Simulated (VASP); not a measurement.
Runs of VASP 6.6.1 on MnNiB3. The structure is that of space group P6/mmm (No. 191), or close to it. The cells are those of the table. The cell was generated, and may not be a known phase.

```csv
task,cell,k mesh,cutoff (eV),gap on the mesh (eV),pressure (GPa),moment (μB)
single point,"a = 3.494, b = 3.494, c = 5.086 Å, angles 90.0, 90.0, 120.0°, 5 atoms",6 × 6 × 4,520,none,44.6,(a)
single point,"a = 3.824, b = 3.824, c = 4.820 Å, angles 90.0, 90.0, 120.0°, 5 atoms",12 × 12 × 8,520,none,-0.1,4.22
relaxation of cell and atoms,"relaxed from a = 3.494, b = 3.494, c = 5.086 Å, angles 90.0, 90.0, 120.0°, 5 atoms",6 × 6 × 4,600,none,0.1,4.22
single point,"a = 3.830, b = 3.830, c = 4.801 Å, angles 90.0, 90.0, 120.0°, 5 atoms",6 × 6 × 4,520,none,-0.1,4.22
```

Alike in all rows: level PBE; potentials or basis VASP PAW PBE potentials, release 64 (Mn_pv, Ni, B); spin collinear, ferromagnetic start; smearing gaussian 0.1 eV.

Question: Fill in the values left out.

Answer: (a) 3.75.

Caveats: the stress differs along the axes, from -7 to 70 GPa (at least some runs).

A gap of «none» marks levels without a gap at the run's occupations.

Wall times with 5 atoms in the input: PBE single point (3 runs), 47 s to 2.7 min each; PBE cell relaxation, 4 min. They ran on one MPI rank of AMD EPYC 9R45 (Zen 5). Launch command: `mpirun -np 1 vasp_std > vasp.out`. The times give a sense of scale, and aren't a controlled comparison. The hosts were shared with other jobs, which can slow a run.
